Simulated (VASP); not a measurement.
# SiO2 (P4_12_12) in VASP: single point with r2SCAN

Aim: the single point of SiO2 with r2SCAN.

Everything below comes from runs of VASP 6.6.1. Logs are shortened: lines on timing, memory, paths and dates and some standing lists are left out, and cuts for length are marked.

## Step 1: The cell of the first run

The structure is tetragonal, space group P4_12_12 (No. 92). The conventional cell has a = 4.961 Å, b = 4.961 Å, c = 6.924 Å, α = 90.00°, β = 90.00°, γ = 90.00°. Within 2.1 Å of Si (site symmetry 2) lie 4 O at 1.60 Å. Within 2.1 Å of O (site symmetry 1) lie 2 Si at 1.60 Å.

## Step 2: Single point, r2SCAN

File POSCAR:

```
SiO2
1.0
    4.9605397000      0.0000000000      0.0000000000
    0.0000000000      4.9605397000      0.0000000000
    0.0000000000      0.0000000000      6.9242319500
Si O
4 8
Direct
    0.3001700000      0.3001700000      0.0000000000
    0.1998300000      0.8001700000      0.2500000000
    0.6998300000      0.6998300000      0.5000000000
    0.8001700000      0.1998300000      0.7500000000
    0.2394400000      0.1049200000      0.1785200000
    0.3950800000      0.7394400000      0.4285200000
    0.7605600000      0.8950800000      0.6785200000
    0.6049200000      0.2605600000      0.9285200000
    0.7394400000      0.3950800000      0.5714800000
    0.8950800000      0.7605600000      0.3214800000
    0.2605600000      0.6049200000      0.0714800000
    0.1049200000      0.2394400000      0.8214800000
```

File INCAR.step1:

```
PREC = Accurate
ENCUT = 520
ISMEAR = 1
SIGMA = 0.2278
LREAL = False
LASPH = True
NELM = 60
NBANDS = 44
GGA = PE
ALGO = Normal
EDIFF = 1E-4
LWAVE = True
LCHARG = False
```

File INCAR.step2:

```
PREC = Accurate
ENCUT = 520
EDIFF = 1E-6
ISMEAR = 1
SIGMA = 0.2278
LREAL = False
LASPH = True
NELM = 60
ALGO = Normal
ISIF = 2
LWAVE = False
LCHARG = False
METAGGA = R2SCAN
LMIXTAU = True
NBANDS = 44
ISTART = 1
```

File KPOINTS:

```
regular mesh
0
Gamma
  5 5 4
```

Potentials or basis: VASP PAW PBE potentials, release 64 (Si, O).

Run with:

```sh
$ cat potpaw_PBE.64/Si/POTCAR potpaw_PBE.64/O/POTCAR > POTCAR
$ cp INCAR.step1 INCAR
$ mpirun -np 1 vasp_std > vasp.out
$ cp INCAR.step2 INCAR
$ mpirun -np 1 vasp_std > vasp.out
```

OUTCAR:

```text
PREC = Accurate
   ENCUT = 520
   EDIFF = 1E-6
   ISMEAR = 1
   LREAL = False
   LASPH = True
   NELM = 60
   ISIF = 2
   METAGGA = R2SCAN
   ISTART = 1

 ion  position               nearest neighbor table
   1  0.300  0.300  0.000-   5 1.60  12 1.60  11 1.60   8 1.60   2 3.07   4 3.07   2 3.07   4 3.07

   2  0.200  0.800  0.250-   6 1.60  11 1.60  10 1.60   5 1.60   1 3.07   3 3.07   1 3.07   3 3.07

   3  0.700  0.700  0.500-   7 1.60  10 1.60   9 1.60   6 1.60   2 3.07   4 3.07   4 3.07   2 3.07

   4  0.800  0.200  0.750-   8 1.60   9 1.60   7 1.60  12 1.60   1 3.07   3 3.07   3 3.07   1 3.07

   5  0.239  0.105  0.179-   1 1.60   2 1.60
   6  0.395  0.739  0.429-   2 1.60   3 1.60
   7  0.761  0.895  0.679-   3 1.60   4 1.60
   8  0.605  0.261  0.929-   4 1.60   1 1.60
   9  0.739  0.395  0.571-   4 1.60   3 1.60
  10  0.895  0.761  0.321-   3 1.60   2 1.60
  11  0.261  0.605  0.071-   2 1.60   1 1.60
  12  0.105  0.239  0.821-   1 1.60   4 1.60

  LATTYP: Found a simple tetragonal cell.
 ALAT       =     4.9605397000
 C/A-ratio  =     1.3958626216

  Lattice vectors:

 A1 = (   4.9605397000,   0.0000000000,   0.0000000000)
 A2 = (   0.0000000000,   4.9605397000,   0.0000000000)
 A3 = (   0.0000000000,   0.0000000000,   6.9242319500)

Analysis of symmetry for initial positions (statically):
=====================================================================
 Subroutine PRICEL returns:
 Original cell was already a primitive cell.

 Routine SETGRP: Setting up the symmetry group for a
 simple tetragonal supercell.

 Subroutine GETGRP returns: Found  8 space group operations
 (whereof  2 operations were pure point group operations)
 out of a pool of 16 trial point group operations.

The static configuration has the point symmetry C_2 .
 The point group associated with its full space group is D_4 .

Analysis of symmetry for dynamics (positions and initial velocities):
=====================================================================
 Subroutine PRICEL returns:
 Original cell was already a primitive cell.

 Routine SETGRP: Setting up the symmetry group for a
 simple tetragonal supercell.

 Subroutine GETGRP returns: Found  8 space group operations
 (whereof  2 operations were pure point group operations)
 out of a pool of 16 trial point group operations.
[... 123 lines left out ...]
   POTIM  = 0.5000    time-step for ionic-motion
   TEBEG  =    0.0;   TEEND  =   0.0 temperature during run
   PSTRESS=    0.0 pullay stress
   NELECT =      64.0000    total number of electrons
   NUPDOWN=      -1.0000    fix difference up-down
   EMIN   =  10.00;   EMAX   =-10.00  energy-range for DOS
   EFERMI =   0.00;   METHOD = LEGACY
   ISMEAR =     1;   SIGMA  =   0.23  broadening in eV -4-tet -1-fermi 0-gaus
   EFERMI_NEDOS =   21; number of points for ismear=-14 and -15
   IALGO  =     38    algorithm
   IMIX   =      4    mixing-type and parameters
     AMIX     =   0.40;   BMIX     =  1.00
     AMIX_MAG =   1.60;   BMIX_MAG =  1.00
  volume/ion in A,a.u.               =      14.20        95.82
  Fermi-wavevector in a.u.,A,eV,Ry     =   1.181204  2.232152 18.983440  1.395243
  Thomas-Fermi vector in A             =   2.317482
   LORBIT       =      0    0 simple, 1 ext, 2 COOP (PROOUT), +10 PAW based schemes
   METAGGA = R2SCAN    functional components
   LHFCALC =     F    Hartree Fock is set to
   AEXX    =    0.0000 exact exchange contribution
   IVDW    =     0    specifies the selected vdW correction
   LEPSILON=     F    determine dielectric tensor
   LRPA    =     F    only Hartree local field effects (RPA)
 non-spin polarized calculation
 Methfessel and Paxton  Order N= 1 SIGMA  =   0.23
  energy-cutoff  :      520.00
  volume of cell :      170.38
 maximum number of plane-waves:      4618
 NGX is ok and might be reduce to    40

 number of electron      63.9999995 magnetization

 Free energy of the ion-electron system (eV)
  ---------------------------------------------------
  ext. energy  EPLUGINS =         0.00000000
  ---------------------------------------------------
  free energy    TOTEN  =      -119.10518520 eV

  energy without entropy =     -119.13042125  energy(sigma->0) =     -119.11359722

 E-fermi :  -0.2849     XC(G=0):  -8.8863

 val. band max:       -0.3898821619   @ k =   0.0000   0.0000   0.2500
 cond. band min:      -0.2712154160   @ k =   0.0000   0.0000   0.0000
 fundamental gap:      0.1186667459
 Fermi energy:        -0.2849049108

 k-point     1 :       0.0000    0.0000    0.0000
  band No.  band energies     occupation
      1     -20.8221      2.00000
      2     -19.9058      2.00000
      3     -19.9058      2.00000
      4     -18.7441      2.00000
      5     -18.6888      2.00000
      6     -18.6863      2.00000
[... 835 lines left out ...]
     43      11.7292      0.00000
     44      11.7292      0.00000

------------------------ aborting loop because EDIFF is reached ----------------------------------------

  FORCE on cell =-STRESS in cart. coord.  units (eV):
  Direction    XX          YY          ZZ          XY          YZ          ZX
  --------------------------------------------------------------------------------------
  -------------------------------------------------------------------------------------
  Total        4.0276198      4.0276198      4.5520500      0.0000000      0.0000000      0.0000000
  in kB       37.8729889     37.8729889     42.8043734      0.0000000      0.0000000      0.0000000
  external PRESSURE =      39.5167837 kB  Pullay stress =       0.0000000 kB

 VOLUME and BASIS-vectors are now :
 -----------------------------------------------------------------------------
  energy-cutoff  :      520.00
  volume of cell :      170.38
      direct lattice vectors                 reciprocal lattice vectors
     4.960539700  0.000000000  0.000000000     0.201590968  0.000000000  0.000000000
     0.000000000  4.960539700  0.000000000     0.000000000  0.201590968  0.000000000
     0.000000000  0.000000000  6.924231950     0.000000000  0.000000000  0.144420350

 POSITION                                       TOTAL-FORCE (eV/Angst)
 -----------------------------------------------------------------------------------
      1.48901      1.48901      0.00000         0.116639      0.116639     -0.000000
      0.99126      3.96928      1.73106        -0.116639      0.116639     -0.000000
      3.47153      3.47153      3.46212        -0.116639     -0.116639     -0.000000
      3.96928      0.99126      5.19317         0.116639     -0.116639     -0.000000
      1.18775      0.52046      1.23611        -0.060409      0.035964      0.287210
      1.95981      3.66802      2.96717        -0.035964     -0.060409      0.287210
      3.77279      4.44008      4.69823         0.060409     -0.035964      0.287210
      3.00073      1.29252      6.42929         0.035964      0.060409      0.287210
      3.66802      1.95981      3.95706        -0.060409     -0.035964     -0.287210
      4.44008      3.77279      2.22600        -0.035964      0.060409     -0.287210
      1.29252      3.00073      0.49494         0.060409      0.035964     -0.287210
      0.52046      1.18775      5.68812         0.035964     -0.060409     -0.287210
 -----------------------------------------------------------------------------------
    total drift:                                0.000000     -0.000000     -0.000000

  FREE ENERGIE OF THE ION-ELECTRON SYSTEM (eV)
  ---------------------------------------------------
  free  energy   TOTEN  =      -119.1051852029 eV

  energy  without entropy=     -119.1304212522  energy(sigma->0) =     -119.11359722
```

OUTCAR.step1:

```text
PREC = Accurate
   ENCUT = 520
   ISMEAR = 1
   LREAL = False
   LASPH = True
[... 1104 lines left out ...]
      3.66802      1.95981      3.95706        -0.088821     -0.169805     -0.503745
      4.44008      3.77279      2.22600        -0.169805      0.088821     -0.503745
      1.29252      3.00073      0.49494         0.088821      0.169805     -0.503745
      0.52046      1.18775      5.68812         0.169805     -0.088821     -0.503745
 -----------------------------------------------------------------------------------
    total drift:                                0.000000     -0.000000     -0.000000

  FREE ENERGIE OF THE ION-ELECTRON SYSTEM (eV)
  ---------------------------------------------------
  free  energy   TOTEN  =       -94.6978019414 eV

  energy  without entropy=      -94.7235348051  energy(sigma->0) =      -94.70637956
```

It took 23 min on 1 thread of AMD EPYC, shared host; peak memory 0.32 GiB.

Results:

* Free energy: -119.1052 eV
* Pressure: 4.0 GPa
* Largest force: 0.296 eV/Å
* Band gap on the k mesh: 6.44 eV

Forces in eV/Å, atoms in the order of the input:
```
Si   0.117  0.117  0.000
Si  -0.117  0.117  0.000
Si  -0.117 -0.117  0.000
Si   0.117 -0.117  0.000
O   -0.060  0.036  0.287
O   -0.036 -0.060  0.287
O    0.060 -0.036  0.287
O    0.036  0.060  0.287
O   -0.060 -0.036 -0.287
O   -0.036  0.060 -0.287
O    0.060  0.036 -0.287
O    0.036 -0.060 -0.287
```

Caveat: the cell stands under pressure; the PAW data sets were made with another functional, which shifts forces and pressure a little. A k mesh can miss the band edges.

The gap in the log of VASP goes by the Fermi energy; the results here count the filled bands.